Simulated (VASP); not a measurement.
# CuO (Cc) in VASP: notebook

The runs below take CuO through single point, with PBEsol.

Program: VASP 6.6.1. These are calculated values, not measurements. Logs are shortened: lines on timing, memory, paths and dates and some standing lists are left out, and cuts for length are marked.

### 1 The cell of the first run

The structure is monoclinic, space group Cc (No. 9). Conventional cell: a = 4.689 Å, b = 3.427 Å, c = 5.132 Å, α = 90.00°, β = 99.65°, γ = 90.00°. Within 2.5 Å of Cu (site symmetry 1) lie 4 O at 1.91 to 2.02 Å. Within 2.5 Å of O (site symmetry 1) lie 4 Cu at 1.91 to 2.02 Å.

### 2 Single point, PBEsol

Contents of INCAR:

```
PREC = Accurate ; ENCUT = 820
EDIFF = 1E-6 ; ISMEAR = 0
SIGMA = 0.1 ; LREAL = F
LASPH = T ; NELM = 120
ALGO = Normal ; ISIF = 2
LWAVE = F ; LCHARG = T
GGA = PS ; LELF = T
LVHAR = T ; NBANDS = 33
GGA_COMPAT = F
```

Contents of KPOINTS:

```
Automatic mesh
0
Gamma
  16 16 8
```

Contents of POSCAR:

```
CuO
1.0
    2.3446500000     -1.7134000000      0.0000000000
    2.3446500000      1.7134000000      0.0000000000
   -0.8605500000      0.0000000000      5.0594400000
Cu O
2 2
Direct
    0.0032000000      0.4968000000      0.0000000000
    0.4968000000      0.0032000000      0.5000000000
    0.5714000000      0.4056000000      0.2537000000
    0.4056000000      0.5714000000      0.7537000000
```

Potentials or basis: VASP PAW PBE potentials, release 64 (Cu_sv_GW, O).

On the command line:

```bash
$ cat potpaw_PBE.64/Cu_sv_GW/POTCAR potpaw_PBE.64/O/POTCAR > POTCAR
$ mpirun -np 1 vasp_std > vasp.out
```

OUTCAR:

```text
PREC = Accurate
   ENCUT = 820
   EDIFF = 1E-6
   ISMEAR = 0
   LREAL = F
   LASPH = T
   NELM = 120
   ISIF = 2
   GGA = PS

 ion  position               nearest neighbor table
   1  0.003  0.497  0.000-   4 1.91   3 1.93   4 1.98   3 2.02
   2  0.497  0.003  0.500-   3 1.91   4 1.93   3 1.98   4 2.02
   3  0.571  0.406  0.254-   2 1.91   1 1.93   2 1.98   1 2.02
   4  0.406  0.571  0.754-   1 1.91   2 1.93   1 1.98   2 2.02

  LATTYP: Found a base centered monoclinic cell.
 ALAT       =     4.6893000000
 B/A-ratio  =     0.7307700510
 C/A-ratio  =     1.0944283424
 COS(beta)  =    -0.1676798048

  Lattice vectors:

 A1 = (   2.3446500000,  -1.7134000000,   0.0000000000)
 A2 = (   2.3446500000,   1.7134000000,   0.0000000000)
 A3 = (  -0.8605500000,   0.0000000000,   5.0594400000)

Analysis of symmetry for initial positions (statically):
=====================================================================
 Subroutine PRICEL returns:
 Original cell was already a primitive cell.

 Routine SETGRP: Setting up the symmetry group for a
 base centered monoclinic supercell.

 Subroutine GETGRP returns: Found  2 space group operations
 (whereof  1 operations were pure point group operations)
 out of a pool of  4 trial point group operations.

The static configuration has the point symmetry C_1 .
 The point group associated with its full space group is C_1h.

Analysis of symmetry for dynamics (positions and initial velocities):
=====================================================================
 Subroutine PRICEL returns:
 Original cell was already a primitive cell.

 Routine SETGRP: Setting up the symmetry group for a
 base centered monoclinic supercell.

 Subroutine GETGRP returns: Found  2 space group operations
 (whereof  1 operations were pure point group operations)
 out of a pool of  4 trial point group operations.

The dynamic configuration has the point symmetry C_1 .
 The point group associated with its full space group is C_1h.

 Subroutine INISYM returns: Found  2 space group operations
 (whereof  1 operations are pure point group operations),
 and found     1 'primitive' translations

----------------------------------------------------------------------------------------

                                     Primitive cell

  volume of cell :      40.6508

  direct lattice vectors                    reciprocal lattice vectors
     2.344650000 -1.713400000  0.000000000     0.213251445 -0.291817439  0.036271510
     2.344650000  1.713400000  0.000000000     0.213251445  0.291817439  0.036271510
    -0.860550000  0.000000000  5.059440000     0.000000000  0.000000000  0.197650333

  length of vectors
     2.903984019  2.903984019  5.132102826     0.363248151  0.363248151  0.197650333

  position of ions in fractional coordinates (direct lattice)
     0.003200000  0.496800000  0.000000000
     0.496800000  0.003200000  0.500000000
     0.571400000  0.405600000  0.253700000
     0.405600000  0.571400000  0.753700000

  ion indices of the primitive-cell ions
   primitive index   ion index
                 1           1
                 2           2
                 3           3
                 4           4

----------------------------------------------------------------------------------------

 KPOINTS: Automatic mesh

Automatic generation of k-mesh.
 Grid dimensions read from file:
 generate k-points for:   16   16    8

 Generating k-lattice:

  Cartesian coordinates                     Fractional coordinates (reciprocal lattice)
     0.013328215 -0.018238590  0.002266969     0.062500000 -0.000000000  0.000000000
     0.013328215  0.018238590  0.002266969    -0.000000000  0.062500000  0.000000000
     0.000000000  0.000000000  0.024706292     0.000000000  0.000000000  0.125000000

  Length of vectors
     0.022703009  0.022703009  0.024706292

  Shift w.r.t. Gamma in fractional coordinates (k-lattice)
     0.000000000  0.000000000  0.000000000

 Subroutine IBZKPT returns following result:
 ===========================================

 Found    554 irreducible k-points:

 Following reciprocal coordinates:
            Coordinates               Weight
  0.000000  0.000000  0.000000      1.000000
  0.062500  0.000000  0.000000      4.000000
  0.125000  0.000000  0.000000      4.000000
  0.187500  0.000000 -0.000000      4.000000
  0.250000  0.000000  0.000000      4.000000
  0.312500  0.000000  0.000000      4.000000
[... 16 lines left out ...]
 -0.125000  0.062500  0.000000      4.000000
 -0.062500  0.062500  0.000000      2.000000
 [... further k-points ...]
   k-points           NKPTS =    554   k-points in BZ     NKDIM =    554   number of bands    NBANDS=     33
   number of dos      NEDOS =    301   number of ions     NIONS =      4
   total plane-waves  NPLWV =  37632
   dimension x,y,z NGX =    28 NGY =   28 NGZ =   48
   dimension x,y,z NGXF=    56 NGYF=   56 NGZF=   96
   ions per type =               2   2
   NGX,Y,Z   is equivalent  to a cutoff of  16.03, 16.03, 15.55 a.u.
   NGXF,Y,Z  is equivalent  to a cutoff of  32.06, 32.06, 31.10 a.u.
 SYSTEM =  unknown system
   PREC   = accura    normal or accurate (medium, high low for compatibility)
   ISTART =      0    job   : 0-new  1-cont  2-samecut
   ICHARG =      2    charge: 1-file 2-atom 10-const
   ISPIN  =      1    spin polarized calculation?
   LNONCOLLINEAR =      F non collinear calculations
   LSORBIT =      F    spin-orbit coupling
   LASPH  =      T    aspherical Exc in radial PAW
   ENCUT  =  820.0 eV  60.27 Ry    7.76 a.u.   6.78  6.78 11.98*2*pi/ulx,y,z
   NELM   =    120;   NELMIN=  2; NELMDL= -5     # of ELM steps
   EDIFF  = 0.1E-05   stopping-criterion for ELM
   LREAL  =      F    real-space projection
   EDIFFG = 0.1E-04   stopping-criterion for IOM
   NSW    =      0    number of steps for IOM
   IBRION =     -1    ionic relax: 0-MD 1-quasi-New 2-CG
   NFREE  =      0    steps in history (QN), initial steepest desc. (CG)
   ISIF   =      2    stress and relaxation
   ISYM   =      2    0-nonsym 1-usesym 2-fastsym
   POTIM  = 0.5000    time-step for ionic-motion
   TEBEG  =    0.0;   TEEND  =   0.0 temperature during run
   PSTRESS=    0.0 pullay stress
   NELECT =      50.0000    total number of electrons
   NUPDOWN=      -1.0000    fix difference up-down
   EMIN   =  10.00;   EMAX   =-10.00  energy-range for DOS
   EFERMI =   0.00;   METHOD = LEGACY
   ISMEAR =     0;   SIGMA  =   0.10  broadening in eV -4-tet -1-fermi 0-gaus
   EFERMI_NEDOS =   21; number of points for ismear=-14 and -15
   IALGO  =     38    algorithm
   IMIX   =      4    mixing-type and parameters
     AMIX     =   0.40;   BMIX     =  1.00
     AMIX_MAG =   1.60;   BMIX_MAG =  1.00
  volume/ion in A,a.u.               =      10.16        68.58
  Fermi-wavevector in a.u.,A,eV,Ry     =   1.754049  3.314672 41.860887  3.076688
  Thomas-Fermi vector in A             =   2.824066
   LORBIT       =      0    0 simple, 1 ext, 2 COOP (PROOUT), +10 PAW based schemes
   GGA     = PS    functional components
   LHFCALC =     F    Hartree Fock is set to
   AEXX    =    0.0000 exact exchange contribution
   IVDW    =     0    specifies the selected vdW correction
   LEPSILON=     F    determine dielectric tensor
   LRPA    =     F    only Hartree local field effects (RPA)
 non-spin polarized calculation
 Gauss-broadening in eV      SIGMA  =   0.10
  energy-cutoff  :      820.00
  volume of cell :       40.65
 maximum number of plane-waves:      2186
   NGX = 13   NGY = 13   NGZ = 23

 number of electron      49.9999991 magnetization

 Free energy of the ion-electron system (eV)
  ---------------------------------------------------
  ext. energy  EPLUGINS =         0.00000000
  ---------------------------------------------------
  free energy    TOTEN  =       -21.48224655 eV

  energy without entropy =      -21.47096029  energy(sigma->0) =      -21.47660342

 E-fermi :   5.5436     XC(G=0): -12.5404

 val. band max:        5.5411850987   @ k =  -0.3125   0.0625   0.2500
 cond. band min:       5.5444188019   @ k =   0.2500   0.1875   0.2500
 fundamental gap:      0.0032337032
 Fermi energy:         5.5436125156

 k-point     1 :       0.0000    0.0000    0.0000
  band No.  band energies     occupation
      1    -106.7181      2.00000
      2    -106.7176      2.00000
      3     -64.3982      2.00000
      4     -64.3979      2.00000
      5     -64.3698      2.00000
      6     -64.3606      2.00000
[... 25 lines left out ...]
     32      21.6980      0.00000
     33      22.1158      0.00000

 k-point     2 :       0.0625    0.0000    0.0000
  band No.  band energies     occupation
      1    -106.7181      2.00000
      2    -106.7175      2.00000
      3     -64.3986      2.00000
      4     -64.3980      2.00000
      5     -64.3697      2.00000
      6     -64.3606      2.00000
[... 25 lines left out ...]
     32      21.5270      0.00000
     33      22.4521      0.00000

 k-point     3 :       0.1250    0.0000    0.0000
  band No.  band energies     occupation
      1    -106.7180      2.00000
      2    -106.7174      2.00000
      3     -64.4000      2.00000
      4     -64.3981      2.00000
      5     -64.3694      2.00000
      6     -64.3608      2.00000
[... 25 lines left out ...]
     32      21.0443      0.00000
     33      22.4072      0.00000

 k-point     4 :       0.1875    0.0000   -0.0000
  band No.  band energies     occupation
      1    -106.7179      2.00000
      2    -106.7174      2.00000
      3     -64.4022      2.00000
      4     -64.3982      2.00000
      5     -64.3689      2.00000
      6     -64.3612      2.00000
[... 673 lines left out ...]
     32      19.8742      0.00000
     33      21.3322      0.00000

 k-point    23 :      -0.1250    0.0625    0.0000
  band No.  band energies     occupation
      1    -106.7180      2.00000
      2    -106.7174      2.00000
      3     -64.4001      2.00000
      4     -64.3986      2.00000
      5     -64.3691      2.00000
      6     -64.3611      2.00000
[... 25 lines left out ...]
     32      20.2715      0.00000
     33      21.9532      0.00000

 k-point    24 :      -0.0625    0.0625    0.0000
  band No.  band energies     occupation
      1    -106.7181      2.00000
      2    -106.7174      2.00000
      3     -64.3986      2.00000
      4     -64.3985      2.00000
      5     -64.3695      2.00000
      6     -64.3608      2.00000
[... 25 lines left out ...]
     32      20.8297      0.00000
     33      22.2604      0.00000

 [... further k-points ...]

------------------------ aborting loop because EDIFF is reached ----------------------------------------

  FORCE on cell =-STRESS in cart. coord.  units (eV):
  Direction    XX          YY          ZZ          XY          YZ          ZX
  --------------------------------------------------------------------------------------
  -------------------------------------------------------------------------------------
  Total       -1.0076392     -0.3114922     -1.3079531      0.0000000      0.0000000     -0.2563523
  in kB      -39.7142549    -12.2768963    -51.5505753      0.0000000      0.0000000    -10.1036578
  external PRESSURE =     -34.5139089 kB  Pullay stress =       0.0000000 kB

 VOLUME and BASIS-vectors are now :
 -----------------------------------------------------------------------------
  energy-cutoff  :      820.00
  volume of cell :       40.65
      direct lattice vectors                 reciprocal lattice vectors
     2.344650000 -1.713400000  0.000000000     0.213251445 -0.291817439  0.036271510
     2.344650000  1.713400000  0.000000000     0.213251445  0.291817439  0.036271510
    -0.860550000  0.000000000  5.059440000     0.000000000  0.000000000  0.197650333

 POSITION                                       TOTAL-FORCE (eV/Angst)
 -----------------------------------------------------------------------------------
      1.17233      0.84573      0.00000        -0.602290      0.326594      0.230198
      0.74205     -0.84573      2.52972        -0.602290     -0.326594      0.230198
      2.07240     -0.28408      1.28358         0.602290      0.403336     -0.230198
      1.64213      0.28408      3.81330         0.602290     -0.403336     -0.230198
 -----------------------------------------------------------------------------------
    total drift:                               -0.000700      0.000000      0.000406

  FREE ENERGIE OF THE ION-ELECTRON SYSTEM (eV)
  ---------------------------------------------------
  free  energy   TOTEN  =       -21.4822465515 eV

  energy  without entropy=      -21.4709602851  energy(sigma->0) =      -21.47660342
```

Wall time 11 min (1 thread of Intel Xeon 6975P-C (Granite Rapids), shared host); peak memory 1.3 GiB.

What came out:

| Item | Value |
| --- | --- |
| Free energy | -21.4822 eV |
| Pressure | -3.5 GPa |
| Largest force | 0.761 eV/Å |
| Band gap on the k mesh | zero (bands 25 and 26 overlap by 0.73 eV) |

Forces on the atoms (eV/Å):
```
Cu  -0.602  0.327  0.230
Cu  -0.602 -0.327  0.230
O    0.602  0.403 -0.230
O    0.602 -0.403 -0.230
```

Caveat: the cell stands under tension; the PAW data sets were made with another functional, which shifts forces and pressure a little; semilocal functionals often make such compounds metallic where correlation or magnetic order opens a gap, which also shifts bond lengths. With open d or f shells a metallic result of PBEsol can be an artefact of self-interaction; +U or a hybrid may open a gap.

### 3 Single point, PBEsol

Contents of INCAR:

```
PREC = Accurate ; ENCUT = 520
EDIFF = 1E-6 ; ISMEAR = 0
SIGMA = 0.1 ; LREAL = False
LASPH = True ; NELM = 80
ALGO = Normal ; ISIF = 2
LWAVE = False ; LCHARG = False
GGA = PS ; NBANDS = 25
```

Contents of KPOINTS:

```
regular mesh
0
Gamma
  1 1 1
```

POSCAR is that of step 2.

Potentials or basis: VASP PAW PBE potentials, release 64 (Cu, O).

On the command line:

```bash
$ cat potpaw_PBE.64/Cu/POTCAR potpaw_PBE.64/O/POTCAR > POTCAR
$ mpirun -np 1 vasp_gam > vasp.out
```

It took 4.7 s on 1 thread of Intel Xeon Platinum 8488C (Sapphire Rapids), shared host; peak memory 0.15 GiB.

Results (log left out):

| Quantity | Value |
| --- | --- |
| Free energy | -17.1146 eV |
| Pressure | -2.8 GPa |
| Largest force | 1.681 eV/Å |

Forces in eV/Å, atoms in the order of the input:
```
Cu  -1.126  0.394  0.304
Cu  -1.126 -0.394  0.304
O    1.126  1.211 -0.304
O    1.126 -1.211 -0.304
```

Stress tensor (GPa, compression positive):
```
-21.30   0.00   7.69
  0.00  -4.02   0.00
  7.69   0.00  16.92
```

Levels at points of the mesh, in eV from the Fermi level:
```tsv
k point	band 15	band 16	band 17	band 18	band 19	band 20
(0.00, 0.00, 0.00)	-2.77	-2.62	-0.13	0.13	0.79	5.25
```

Caveat: the k points lie up to 2.28 Å⁻¹ apart, too coarse for converged energies, forces and pressures; the PAW data sets were made with another functional, which shifts forces and pressure a little.
